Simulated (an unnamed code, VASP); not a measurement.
**One calculation of InAs, two programs**

```
In As
1.0
     0.00000    2.73389    2.73389
     2.73389    0.00000    2.73389
     2.73389    2.73389    0.00000
In As
1 1
Direct
  0.00000 0.00000 0.00000
  0.50000 0.50000 0.50000
```

Alike in both runs: task relaxation of cell and atoms; functional PBE; k mesh 10 × 10 × 10; occupations fermi-dirac, width 0.05 eV; no spin polarisation.

|  | VASP | unnamed code |
| --- | --- | --- |
| version | VASP 6.6.1 | unnamed code |
| potentials or method | VASP PAW PBE potentials, release 64 (In_d, As) | PAW with the unnamed code's default frozen-core files, scalar-relativistic |
| plane-wave cutoff (eV) | 600 | 420 |
| valence electrons in the cell | 18 | 28 |

VASP gave:

| Quantity | Value |
| --- | --- |
| relaxed volume (Å³/atom) | 23.76 |
| relaxed length of the cell vector where the two differ most in proportion (Å) | 4.066 |

Q: What did the unnamed code give for the same quantities?

A: Relaxed volume (Å³/atom): 23.75; relaxed length of the cell vector where the two differ most in proportion (Å): 4.065.

VASP's potentials hold 18 valence electrons a cell and the unnamed code's 28, so a difference there can come from the potentials and not from the codes.

Noted on VASP's run: the volume moved by over 15 %.

Cost of the runs:

|  | VASP | unnamed code |
| --- | --- | --- |
| wall time | not given | 7.4 s |
| run on | 1 core | 1 thread |
| processor | Intel Xeon 8259CL | not recorded |
| launch command | `mpirun -np 1 vasp_std > vasp.out` | `dft run input.yaml --threads 1 --pin off --max-ram 2048MiB --backend cpu --events-out ev --progress --plain --runs-dir out` |

Each run was timed once on a host shared with other jobs, which can slow it. The unnamed code's time covers its whole relaxation, of 5 steps. The unnamed code was a development build.
